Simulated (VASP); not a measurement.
# Ru (P6_3/mmc) in VASP: a series of runs, part 2 of 2

VASP 6.6.1. Earlier steps stand in the parts before.

### 4 Single point, PBE

This run uses another cell than the first one, of 14.31 Å³/atom.

INCAR reads:

```
SYSTEM = Ru
PREC = Accurate
ENCUT = 520
EDIFF = 1E-6
ISMEAR = 0
SIGMA = 0.15
LREAL = .False.
LASPH = .True.
NELM = 100
ALGO = Fast
ISIF = 2
LWAVE = .False.
LCHARG = .False.
GGA = PE
NBANDS = 21
```

KPOINTS reads:

```
Automatic mesh
0
Gamma
  18 18 10
  0 0 0
```

POSCAR reads:

```
Ru
1.0
    2.7197977385      0.0000000000      0.0000000000
   -1.3598988693      2.3554139347      0.0000000000
    0.0000000000      0.0000000000      4.4685000000
Ru
2
Direct
    0.3333333333      0.6666666667      0.2500000000
    0.6666666667      0.3333333333      0.7500000000
```

Potentials or basis: VASP PAW PBE potentials, release 64 (Ru_pv).

Launch:

```bash
$ cat potpaw_PBE.64/Ru_pv/POTCAR > POTCAR
$ mpirun -np 1 vasp_std > vasp.out
```

OUTCAR:

```text
SYSTEM = Ru
   PREC = Accurate
   ENCUT = 520
   EDIFF = 1E-6
   ISMEAR = 0
   LREAL = .False.
   LASPH = .True.
   NELM = 100
   ISIF = 2
   GGA = PE

 ion  position               nearest neighbor table
   1  0.333  0.667  0.250-   2 2.73   2 2.73   2 2.73   2 2.73   2 2.73   2 2.73
   2  0.667  0.333  0.750-   1 2.73   1 2.73   1 2.73   1 2.73   1 2.73   1 2.73

  LATTYP: Found a hexagonal cell.
 ALAT       =     2.7197977385
 C/A-ratio  =     1.6429530537

  Lattice vectors:

 A1 = (   2.7197977385,   0.0000000000,   0.0000000000)
 A2 = (  -1.3598988693,   2.3554139347,   0.0000000000)
 A3 = (   0.0000000000,   0.0000000000,   4.4685000000)

Analysis of symmetry for initial positions (statically):
=====================================================================
 Subroutine PRICEL returns:
 Original cell was already a primitive cell.

 Routine SETGRP: Setting up the symmetry group for a
 hexagonal supercell.

 Subroutine GETGRP returns: Found 24 space group operations
 (whereof 12 operations were pure point group operations)
 out of a pool of 24 trial point group operations.

The static configuration has the point symmetry D_3d.
 The point group associated with its full space group is D_6h.

Analysis of symmetry for dynamics (positions and initial velocities):
=====================================================================
 Subroutine PRICEL returns:
 Original cell was already a primitive cell.

 Routine SETGRP: Setting up the symmetry group for a
 hexagonal supercell.

 Subroutine GETGRP returns: Found 24 space group operations
 (whereof 12 operations were pure point group operations)
 out of a pool of 24 trial point group operations.

The dynamic configuration has the point symmetry D_3d.
 The point group associated with its full space group is D_6h.

 Subroutine INISYM returns: Found 24 space group operations
 (whereof 12 operations are pure point group operations),
 and found     1 'primitive' translations

----------------------------------------------------------------------------------------

                                     Primitive cell

  volume of cell :      28.6263

  direct lattice vectors                    reciprocal lattice vectors
     2.719797739  0.000000000  0.000000000     0.367674399  0.212276913  0.000000000
    -1.359898869  2.355413935  0.000000000     0.000000000  0.424553827  0.000000000
     0.000000000  0.000000000  4.468500000     0.000000000  0.000000000  0.223788743

  length of vectors
     2.719797739  2.719797739  4.468500000     0.424553827  0.424553827  0.223788743

  position of ions in fractional coordinates (direct lattice)
     0.333333333  0.666666667  0.250000000
     0.666666667  0.333333333  0.750000000

  ion indices of the primitive-cell ions
   primitive index   ion index
                 1           1
                 2           2

----------------------------------------------------------------------------------------

 KPOINTS: Automatic mesh

Automatic generation of k-mesh.
 Grid dimensions read from file:
 generate k-points for:   18   18   10

 Generating k-lattice:

  Cartesian coordinates                     Fractional coordinates (reciprocal lattice)
     0.020426356  0.011793162  0.000000000     0.055555556 -0.000000000  0.000000000
     0.000000000  0.023586324  0.000000000     0.000000000  0.055555556  0.000000000
     0.000000000  0.000000000  0.022378874     0.000000000  0.000000000  0.100000000

  Length of vectors
     0.023586324  0.023586324  0.022378874

  Shift w.r.t. Gamma in fractional coordinates (k-lattice)
     0.000000000  0.000000000  0.000000000

 Subroutine IBZKPT returns following result:
 ===========================================

 Found    222 irreducible k-points:

 Following reciprocal coordinates:
            Coordinates               Weight
  0.000000  0.000000  0.000000      1.000000
  0.055556  0.000000  0.000000      6.000000
  0.111111  0.000000  0.000000      6.000000
  0.166667  0.000000  0.000000      6.000000
  0.222222  0.000000  0.000000      6.000000
  0.277778  0.000000  0.000000      6.000000
[... 16 lines left out ...]
  0.333333  0.111111  0.000000     12.000000
  0.388889  0.111111  0.000000     12.000000
 [... further k-points ...]
   k-points           NKPTS =    222   k-points in BZ     NKDIM =    222   number of bands    NBANDS=     21
   number of dos      NEDOS =    301   number of ions     NIONS =      2
   total plane-waves  NPLWV =  14400
   dimension x,y,z NGX =    20 NGY =   20 NGZ =   36
   dimension x,y,z NGXF=    40 NGYF=   40 NGZF=   72
   ions per type =               2
   NGX,Y,Z   is equivalent  to a cutoff of  12.22, 12.22, 13.39 a.u.
   NGXF,Y,Z  is equivalent  to a cutoff of  24.45, 24.45, 26.79 a.u.
 SYSTEM =  Ru
   PREC   = accura    normal or accurate (medium, high low for compatibility)
   ISTART =      0    job   : 0-new  1-cont  2-samecut
   ICHARG =      2    charge: 1-file 2-atom 10-const
   ISPIN  =      1    spin polarized calculation?
   LNONCOLLINEAR =      F non collinear calculations
   LSORBIT =      F    spin-orbit coupling
   LASPH  =      T    aspherical Exc in radial PAW
   ENCUT  =  520.0 eV  38.22 Ry    6.18 a.u.   5.06  5.06  8.31*2*pi/ulx,y,z
   NELM   =    100;   NELMIN=  2; NELMDL= -5     # of ELM steps
   EDIFF  = 0.1E-05   stopping-criterion for ELM
   LREAL  =      F    real-space projection
   EDIFFG = 0.1E-04   stopping-criterion for IOM
   NSW    =      0    number of steps for IOM
   IBRION =     -1    ionic relax: 0-MD 1-quasi-New 2-CG
   NFREE  =      0    steps in history (QN), initial steepest desc. (CG)
   ISIF   =      2    stress and relaxation
   ISYM   =      2    0-nonsym 1-usesym 2-fastsym
   POTIM  = 0.5000    time-step for ionic-motion
   TEBEG  =    0.0;   TEEND  =   0.0 temperature during run
   PSTRESS=    0.0 pullay stress
   NELECT =      28.0000    total number of electrons
   NUPDOWN=      -1.0000    fix difference up-down
   EMIN   =  10.00;   EMAX   =-10.00  energy-range for DOS
   EFERMI =   0.00;   METHOD = LEGACY
   ISMEAR =     0;   SIGMA  =   0.15  broadening in eV -4-tet -1-fermi 0-gaus
   EFERMI_NEDOS =   21; number of points for ismear=-14 and -15
   IALGO  =     68    algorithm
   IMIX   =      4    mixing-type and parameters
     AMIX     =   0.40;   BMIX     =  1.00
     AMIX_MAG =   1.60;   BMIX_MAG =  1.00
  volume/ion in A,a.u.               =      14.31        96.59
  Fermi-wavevector in a.u.,A,eV,Ry     =   1.625071  3.070939 35.931018  2.640855
  Thomas-Fermi vector in A             =   2.718254
   LORBIT       =      0    0 simple, 1 ext, 2 COOP (PROOUT), +10 PAW based schemes
   GGA     = PE    functional components
   LHFCALC =     F    Hartree Fock is set to
   AEXX    =    0.0000 exact exchange contribution
   IVDW    =     0    specifies the selected vdW correction
   LEPSILON=     F    determine dielectric tensor
   LRPA    =     F    only Hartree local field effects (RPA)
 non-spin polarized calculation
 RMM-DIIS sequential band-by-band and
 Gauss-broadening in eV      SIGMA  =   0.15
  energy-cutoff  :      520.00
  volume of cell :       28.63
 maximum number of plane-waves:       784
   NGX = 11   NGY = 11   NGZ = 17

 number of electron      28.0000003 magnetization

 Free energy of the ion-electron system (eV)
  ---------------------------------------------------
  ext. energy  EPLUGINS =         0.00000000
  ---------------------------------------------------
  free energy    TOTEN  =       -18.39944401 eV

  energy without entropy =      -18.38096835  energy(sigma->0) =      -18.39020618

 E-fermi :  11.8969     XC(G=0): -13.7947

 val. band max:       11.8958663562   @ k =   0.1667   0.1111   0.3000
 cond. band min:      11.9091514226   @ k =   0.4444   0.0000   0.2000
 fundamental gap:      0.0132850665
 Fermi energy:        11.8969184848

 k-point     1 :       0.0000    0.0000    0.0000
  band No.  band energies     occupation
      1     -31.5077      2.00000
      2     -30.7300      2.00000
      3     -30.7300      2.00000
      4     -30.6282      2.00000
      5     -30.6125      2.00000
      6     -30.6125      2.00000
[... 13 lines left out ...]
     20      22.3944      0.00000
     21      22.3972      0.00000

 k-point     2 :       0.0556    0.0000    0.0000
  band No.  band energies     occupation
      1     -31.4990      2.00000
      2     -30.7513      2.00000
      3     -30.7367      2.00000
      4     -30.6345      2.00000
      5     -30.6314      2.00000
      6     -30.6159      2.00000
[... 520 lines left out ...]
 k-point    24 :       0.3889    0.1111    0.0000
  band No.  band energies     occupation
      1     -31.3881      2.00000
      2     -31.2574      2.00000
      3     -31.1182      2.00000
      4     -30.9739      2.00000
      5     -30.8312      2.00000
      6     -30.7880      2.00000
[... 13 lines left out ...]
     20      23.1127      0.00000
     21      23.9487      0.00000

 [... further k-points ...]
[... 5 lines left out ...]
  --------------------------------------------------------------------------------------
  -------------------------------------------------------------------------------------
  Total       -1.0284925     -1.0284925     -3.8923777      0.0000000      0.0000000     -0.0000000
  in kB      -57.5633558    -57.5633558   -217.8511982      0.0000000      0.0000000     -0.0000000
  external PRESSURE =    -110.9926366 kB  Pullay stress =       0.0000000 kB

 VOLUME and BASIS-vectors are now :
 -----------------------------------------------------------------------------
  energy-cutoff  :      520.00
  volume of cell :       28.63
      direct lattice vectors                 reciprocal lattice vectors
     2.719797739  0.000000000  0.000000000     0.367674399  0.212276913  0.000000000
    -1.359898869  2.355413935  0.000000000     0.000000000  0.424553827  0.000000000
     0.000000000  0.000000000  4.468500000     0.000000000  0.000000000  0.223788743

 POSITION                                       TOTAL-FORCE (eV/Angst)
 -----------------------------------------------------------------------------------
     -0.00000      1.57028      1.11712         0.000000      0.000000      0.000000
      1.35990      0.78514      3.35137        -0.000000     -0.000000      0.000000
 -----------------------------------------------------------------------------------
    total drift:                               -0.000000      0.000000     -0.000000

  FREE ENERGIE OF THE ION-ELECTRON SYSTEM (eV)
  ---------------------------------------------------
  free  energy   TOTEN  =       -18.3994440065 eV

  energy  without entropy=      -18.3809683494  energy(sigma->0) =      -18.39020618
```

stdout:

```text
POSCAR found type information on POSCAR Ru
 POSCAR found :  1 types and       2 ions
 scaLAPACK will be used
 LDA part: xc-table for (Slater+PW92), standard interpolation
 POSCAR, INCAR and KPOINTS ok, starting setup
 FFT: planning ... GRIDC
 FFT: planning ... GRID_SOFT
 FFT: planning ... GRID
 WAVECAR not read
 entering main loop
WARNING in EDDRMM: call to ZHEGV failed, returncode =   6  3     21
```

Wall time 60 s (1 thread of Intel Xeon Platinum 8488C (Sapphire Rapids), shared host); peak memory 0.22 GiB.

What came out:

* Free energy: -18.3994 eV
* Pressure: -11.1 GPa
* Band gap on the k mesh: zero (bands 14 and 15 overlap by 2.82 eV)

Stress tensor (GPa, compression positive):
```
 -5.76   0.00   0.00
  0.00  -5.76   0.00
  0.00   0.00 -21.79
```

Caveat: the stress differs along the axes, from -22 to -6 GPa.

### 5 The runs side by side

```csv
cell,further INCAR settings,gap on the mesh (eV),pressure (GPa)
"a = 2.593, b = 2.593, c = 4.812 Å, angles 90.0, 90.0, 120.0°, 2 atoms",ALGO = Fast; EDIFF = 1e-07; NBANDS = 21,none,2.8
"a = 2.656, b = 2.656, c = 4.640 Å, angles 90.0, 90.0, 120.0°, 2 atoms",ALGO = Fast; EDIFF = 1e-06; NBANDS = 21,none,-6.1
"a = 2.720, b = 2.720, c = 4.468 Å, angles 90.0, 90.0, 120.0°, 2 atoms",ALGO = Fast; EDIFF = 1e-06; NBANDS = 21,none,-11.1
```

Alike in all rows: task single point; level PBE; potentials or basis VASP PAW PBE potentials, release 64 (Ru_pv); no spin polarisation; k mesh 18 × 18 × 10; cutoff (eV) 520; smearing gaussian 0.15 eV.

Caveats: the stress differs along the axes, from -40 to 24 GPa (at least some runs); the stress differs along the axes, from -34 to 8 GPa (at least some runs); the stress differs along the axes, from -22 to -6 GPa (at least some runs).

Total energies depend on the potentials used, so only differences within one code and one set of settings carry meaning.
